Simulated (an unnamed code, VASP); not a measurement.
# Two plane-wave programs on CoSi2

```xyz
3
Lattice="0.0000 2.7469 2.6129 2.7469 0.0000 2.6129 2.7469 2.7469 0.0000" Properties=species:S:1:pos:R:3 pbc="T T T"
Co    0.0000    0.0000    0.0000
Si    1.3735    1.3735    1.3065
Si    4.1204    4.1204    3.9194
```

Change from the starting cell: strain +0.025 along x and y, -0.025 along z, atoms carried along.

Alike in both runs: task single point; functional PBE; k mesh 16 × 16 × 16; occupations gaussian, width 0.15 eV; no spin polarisation.

|  | VASP | unnamed code |
| --- | --- | --- |
| version | VASP 6.6.1 | unnamed code |
| potentials or method | VASP PAW PBE potentials, release 64 (Co, Si) | scalar-relativistic, plane waves, PAW |
| plane-wave cutoff (eV) | 520 | 420 |
| valence electrons in the cell | 17 | 25 |

```csv
,VASP,unnamed code,unnamed code less VASP
gap on the k mesh at the Fermi level (eV),none,none,-
pressure (GPa),-4.1,-3.9,+0.21
"traceless stress, the component that is largest in VASP (GPa)",3.13,3.14,+0.012
```

A gap of «none» marks a metal or a gap that the smearing closes. The functional is the same, so the differences come from potentials, cutoffs and numerics. VASP's potentials hold 17 valence electrons a cell and the unnamed code's 25, so a difference there can come from the potentials and not from the codes.

Time and hardware:

- unnamed code: 13 s of wall time on 2 threads of an Intel Xeon at 2.5 GHz (Skylake/Cascade Lake), started by `dft run input.yaml --threads 2 --pin off --max-ram 5120MiB --backend cpu --events-out ev --progress --plain --runs-dir out`.

Each time is that of a single run on a shared host, so it is rough. A time includes anything else that the run computed. The unnamed code was a development build.
